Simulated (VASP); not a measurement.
# Hg (P6_3/mmc) in VASP: further runs

Runs on Hg. Level: PBE+D3(BJ). Tasks: relaxation of cell and atoms, single point.

All numbers are computed with VASP 6.6.1; they aren't measurements. Logs are shortened: lines on timing, memory, paths and dates and some standing lists are left out, and cuts for length are marked.

**1. The cell of the first run**

The structure is hexagonal, space group P6_3/mmc (No. 194). The conventional cell has a = 3.462 Å, b = 3.462 Å, c = 5.488 Å, α = 90.00°, β = 90.00°, γ = 120.00°. Within 4.5 Å of Hg (site symmetry -6m2) lie 12 Hg at 3.39 to 3.46 Å.

**2. Relaxation of cell and atoms, PBE+D3(BJ)**

The input, INCAR:

```
PREC = Accurate ; ENCUT = 600
EDIFF = 1E-6 ; ISMEAR = 0
SIGMA = 0.1 ; LREAL = False
LASPH = True ; NELM = 100
ALGO = Normal ; ISIF = 3
LWAVE = False ; LCHARG = False
GGA = PE ; IVDW = 12
IBRION = 2 ; NSW = 100
EDIFFG = -0.005
```

The input, KPOINTS:

```
Automatic mesh
0
Gamma
  15 15 8
```

The input, POSCAR:

```
Hg
1.0
    3.4618096384      0.0000000000      0.0000000000
   -1.7309048192      2.9980150899      0.0000000000
    0.0000000000      0.0000000000      5.4875482800
Hg
2
Direct
    0.6666666700      0.3333333300      0.7500000000
    0.3333333300      0.6666666700      0.2500000000
```

Potentials or basis: VASP PAW PBE potentials, release 64 (Hg).

Command:

```console
$ cat potpaw_PBE.64/Hg/POTCAR > POTCAR
$ mpirun -np 1 vasp_std > vasp.out
```

OUTCAR:

```text
PREC = Accurate
   ENCUT = 600
   EDIFF = 1E-6
   ISMEAR = 0
   LREAL = False
   LASPH = True
   NELM = 100
   ISIF = 3
   GGA = PE
   IVDW = 12
   IBRION = 2
   NSW = 100
   EDIFFG = -0.005
 IVDW          = 12

 ion  position               nearest neighbor table
   1  0.667  0.333  0.750-   2 3.39   2 3.39   2 3.39   2 3.39   2 3.39   2 3.39
   2  0.333  0.667  0.250-   1 3.39   1 3.39   1 3.39   1 3.39   1 3.39   1 3.39

  LATTYP: Found a hexagonal cell.
 ALAT       =     3.4618096384
 C/A-ratio  =     1.5851675433

  Lattice vectors:

 A1 = (   3.4618096384,   0.0000000000,   0.0000000000)
 A2 = (  -1.7309048192,   2.9980150899,   0.0000000000)
 A3 = (   0.0000000000,   0.0000000000,   5.4875482800)

Analysis of symmetry for initial positions (statically):
=====================================================================
 Subroutine PRICEL returns:
 Original cell was already a primitive cell.

 Routine SETGRP: Setting up the symmetry group for a
 hexagonal supercell.

 Subroutine GETGRP returns: Found 24 space group operations
 (whereof 12 operations were pure point group operations)
 out of a pool of 24 trial point group operations.

The static configuration has the point symmetry D_3d.
 The point group associated with its full space group is D_6h.

Analysis of symmetry for dynamics (positions and initial velocities):
=====================================================================
 Subroutine PRICEL returns:
 Original cell was already a primitive cell.

 Routine SETGRP: Setting up the symmetry group for a
 hexagonal supercell.

 Subroutine GETGRP returns: Found 24 space group operations
 (whereof 12 operations were pure point group operations)
 out of a pool of 24 trial point group operations.

The dynamic configuration has the point symmetry D_3d.
 The point group associated with its full space group is D_6h.

 Subroutine INISYM returns: Found 24 space group operations
 (whereof 12 operations are pure point group operations),
 and found     1 'primitive' translations

----------------------------------------------------------------------------------------

                                     Primitive cell

  volume of cell :      56.9528

  direct lattice vectors                    reciprocal lattice vectors
     3.461809638  0.000000000  0.000000000     0.288866259  0.166777012  0.000000000
    -1.730904819  2.998015090  0.000000000     0.000000000  0.333554025  0.000000000
     0.000000000  0.000000000  5.487548280     0.000000000  0.000000000  0.182230743

  length of vectors
     3.461809638  3.461809638  5.487548280     0.333554025  0.333554025  0.182230743

  position of ions in fractional coordinates (direct lattice)
     0.666666670  0.333333330  0.750000000
     0.333333330  0.666666670  0.250000000

  ion indices of the primitive-cell ions
   primitive index   ion index
                 1           1
                 2           2

----------------------------------------------------------------------------------------

 KPOINTS: Automatic mesh

Automatic generation of k-mesh.
 Grid dimensions read from file:
 generate k-points for:   15   15    8

 Generating k-lattice:

  Cartesian coordinates                     Fractional coordinates (reciprocal lattice)
     0.019257751  0.011118467  0.000000000     0.066666667  0.000000000  0.000000000
     0.000000000  0.022236935  0.000000000     0.000000000  0.066666667  0.000000000
     0.000000000  0.000000000  0.022778843     0.000000000  0.000000000  0.125000000

  Length of vectors
     0.022236935  0.022236935  0.022778843

  Shift w.r.t. Gamma in fractional coordinates (k-lattice)
     0.000000000  0.000000000  0.000000000

 Subroutine IBZKPT returns following result:
 ===========================================

 Found    135 irreducible k-points:

 Following reciprocal coordinates:
            Coordinates               Weight
  0.000000  0.000000  0.000000      1.000000
  0.066667  0.000000  0.000000      6.000000
  0.133333  0.000000  0.000000      6.000000
  0.200000  0.000000  0.000000      6.000000
  0.266667  0.000000  0.000000      6.000000
  0.333333  0.000000  0.000000      6.000000
[... 16 lines left out ...]
  0.333333  0.200000  0.000000     12.000000
  0.400000  0.200000  0.000000      6.000000
 [... further k-points ...]
   k-points           NKPTS =    135   k-points in BZ     NKDIM =    135   number of bands    NBANDS=     16
   number of dos      NEDOS =    301   number of ions     NIONS =      2
   total plane-waves  NPLWV =  37632
   dimension x,y,z NGX =    28 NGY =   28 NGZ =   48
   dimension x,y,z NGXF=    56 NGYF=   56 NGZF=   96
   ions per type =               2
   NGX,Y,Z   is equivalent  to a cutoff of  13.45, 13.45, 14.54 a.u.
   NGXF,Y,Z  is equivalent  to a cutoff of  26.89, 26.89, 29.08 a.u.
 SYSTEM =  unknown system
   PREC   = accura    normal or accurate (medium, high low for compatibility)
   ISTART =      0    job   : 0-new  1-cont  2-samecut
   ICHARG =      2    charge: 1-file 2-atom 10-const
   ISPIN  =      1    spin polarized calculation?
   LNONCOLLINEAR =      F non collinear calculations
   LSORBIT =      F    spin-orbit coupling
   LASPH  =      T    aspherical Exc in radial PAW
   ENCUT  =  600.0 eV  44.10 Ry    6.64 a.u.   6.91  6.91 10.96*2*pi/ulx,y,z
   NELM   =    100;   NELMIN=  2; NELMDL= -5     # of ELM steps
   EDIFF  = 0.1E-05   stopping-criterion for ELM
   LREAL  =      F    real-space projection
   EDIFFG = -.5E-02   stopping-criterion for IOM
   NSW    =    100    number of steps for IOM
   IBRION =      2    ionic relax: 0-MD 1-quasi-New 2-CG
   NFREE  =      1    steps in history (QN), initial steepest desc. (CG)
   ISIF   =      3    stress and relaxation
   ISYM   =      2    0-nonsym 1-usesym 2-fastsym
   POTIM  = 0.5000    time-step for ionic-motion
   TEBEG  =    0.0;   TEEND  =   0.0 temperature during run
   PSTRESS=    0.0 pullay stress
   NELECT =      24.0000    total number of electrons
   NUPDOWN=      -1.0000    fix difference up-down
   EMIN   =  10.00;   EMAX   =-10.00  energy-range for DOS
   EFERMI =   0.00;   METHOD = LEGACY
   ISMEAR =     0;   SIGMA  =   0.10  broadening in eV -4-tet -1-fermi 0-gaus
   EFERMI_NEDOS =   21; number of points for ismear=-14 and -15
   IALGO  =     38    algorithm
   IMIX   =      4    mixing-type and parameters
     AMIX     =   0.40;   BMIX     =  1.00
     AMIX_MAG =   1.60;   BMIX_MAG =  1.00
  volume/ion in A,a.u.               =      28.48       192.17
  Fermi-wavevector in a.u.,A,eV,Ry     =   1.227364  2.319382 20.496128  1.506423
  Thomas-Fermi vector in A             =   2.362330
   LORBIT       =      0    0 simple, 1 ext, 2 COOP (PROOUT), +10 PAW based schemes
   GGA     = PE    functional components
   LHFCALC =     F    Hartree Fock is set to
   AEXX    =    0.0000 exact exchange contribution
   IVDW    =    12    specifies the selected vdW correction
   LEPSILON=     F    determine dielectric tensor
   LRPA    =     F    only Hartree local field effects (RPA)
 conjugate gradient relaxation of ions
 non-spin polarized calculation
 Gauss-broadening in eV      SIGMA  =   0.10
  energy-cutoff  :      600.00
  volume of cell :       56.95
 maximum number of plane-waves:      1920
 NGX is ok and might be reduce to    28

--------------------------------------- Ionic step        1  -------------------------------------------

 number of electron      24.0000003 magnetization

 Free energy of the ion-electron system (eV)
  ---------------------------------------------------
  ext. energy  EPLUGINS =         0.00000000
  ---------------------------------------------------
  free energy    TOTEN  =        -0.35795637 eV

  energy without entropy =       -0.35717167  energy(sigma->0) =       -0.35756402

------------------------ aborting loop because EDIFF is reached ----------------------------------------

 Edisp (eV)   -0.73635

 E8    (eV) :    -0.3349
[... 31 lines left out ...]
--------------------------------------- Ionic step        2  -------------------------------------------

 number of electron      24.0000001 magnetization

 E-fermi :   1.1700     XC(G=0):  -9.9626

 val. band max:        1.0908197587   @ k =   0.2667   0.1333   0.0000
 cond. band min:       1.1808379964   @ k =   0.0667   0.0667   0.0000
 fundamental gap:      0.0900182377
 Fermi energy:         1.1699924621

 k-point     1 :       0.0000    0.0000    0.0000
  band No.  band energies     occupation
      1      -6.2414      2.00000
      2      -5.5969      2.00000
      3      -4.9100      2.00000
      4      -4.9084      2.00000
      5      -4.9084      2.00000
      6      -4.8055      2.00000
[... 433 lines left out ...]
      3      -5.1788      2.00000
      4      -4.9645      2.00000
      5      -4.7630      2.00000
      6      -4.6501      2.00000
[... 8 lines left out ...]
     15       5.9437      0.00000
     16       6.1681      0.00000

 [... further k-points ...]

------------------------ aborting loop because EDIFF is reached ----------------------------------------

 Edisp (eV)   -0.75400

 E8    (eV) :    -0.3426
[... 271 lines left out ...]
--------------------------------------- Ionic step        9  -------------------------------------------

 number of electron      23.9999999 magnetization

 Free energy of the ion-electron system (eV)
  ---------------------------------------------------
  ext. energy  EPLUGINS =         0.00000000
  ---------------------------------------------------
  free energy    TOTEN  =        -0.30711734 eV

  energy without entropy =       -0.30501507  energy(sigma->0) =       -0.30606620

 E-fermi :   1.6715     XC(G=0): -10.3121

 val. band max:        1.6334158640   @ k =   0.2667   0.2000   0.1250
 cond. band min:       1.6963593009   @ k =   0.3333   0.0667   0.0000
 fundamental gap:      0.0629434369
 Fermi energy:         1.6715193211

 k-point     1 :       0.0000    0.0000    0.0000
  band No.  band energies     occupation
      1      -6.2708      2.00000
      2      -5.4464      2.00000
      3      -4.6402      2.00000
      4      -4.6402      2.00000
      5      -4.6261      2.00000
      6      -4.5180      2.00000
[... 433 lines left out ...]
      3      -4.9843      2.00000
      4      -4.7147      2.00000
      5      -4.4815      2.00000
      6      -4.3748      2.00000
[... 8 lines left out ...]
     15       6.5616      0.00000
     16       6.7467      0.00000

 [... further k-points ...]

------------------------ aborting loop because EDIFF is reached ----------------------------------------

 Edisp (eV)   -0.80333

 E8    (eV) :    -0.3644
[... 25 lines left out ...]
  FREE ENERGIE OF THE ION-ELECTRON SYSTEM (eV)
  ---------------------------------------------------
  free  energy   TOTEN  =        -1.1104446193 eV

  energy  without entropy=       -1.1083423500  energy(sigma->0) =       -1.10939348

 reached required accuracy - stopping structural energy minimisation
```

Wall time 10 min (1 thread of Intel Xeon 6975P-C (Granite Rapids), shared host); peak memory 0.29 GiB.

What came out:

```yaml
Free_energy: -1.1104 eV
Relaxed_volume: 26.07 Å³/atom
Relaxed_cell: a = 3.368 Å, b = 3.368 Å, c = 5.305 Å, α = 90.00°, β = 90.00°, γ = 120.00°
Space_group_after_relaxing_to_0.1_Å: P6_3/mmc (No. 194)
Energy_gained_by_relaxing: 8.1 meV/atom
Ionic_steps: 9
Pressure_after_relaxing: 0.0 GPa
Band_gap_on_the_k_mesh: zero (bands 12 and 13 overlap by 0.83 eV)
Dispersion_energy_per_atom: -0.402 eV
```

Step by step:
```csv
step,energy change (eV),largest force (eV/Å),pressure (GPa),volume (Å³)
1,0.0000,0.0000,-0.94,56.95
2,-0.0069,0.0000,-0.70,55.59
3,-0.0157,0.0000,-0.18,52.69
4,-0.0159,0.0000,0.15,51.74
5,-0.0161,0.0000,0.00,52.16
6,-0.0161,0.0000,0.01,52.07
7,-0.0161,0.0000,0.02,52.07
8,-0.0161,0.0000,0.05,52.06
9,-0.0161,0.0000,-0.03,52.13
```

Final structure:
```yaml
crystal:
  lattice:
    - [3.36839, 0.00000, 0.00000]
    - [-1.68419, 2.91711, 0.00000]
    - [0.00000, 0.00000, 5.30536]
  atoms:
    - { symbol: Hg, position: [0.66667, 0.33333, 0.75000] }
    - { symbol: Hg, position: [0.33333, 0.66667, 0.25000] }
```

Levels at points of the mesh, in eV from the Fermi level:
```tsv
k point	band 8	band 9	band 10	band 11	band 12	band 13	band 14	band 15	band 16
(0.00, 0.00, 0.00)	-6.10	-6.10	-5.47	-5.47	-1.11	-0.69	11.58	11.58	12.89
(0.00, 0.00, 0.50)	-5.84	-5.66	-5.66	-5.66	-5.66	7.08	7.08	12.65	12.65
```

Caveat: spin-orbit coupling is left out, which moves the levels of the heavy elements.

(Continued in part 2 of 2.)

The gap in the log of VASP goes by the Fermi energy; the results here count the filled bands.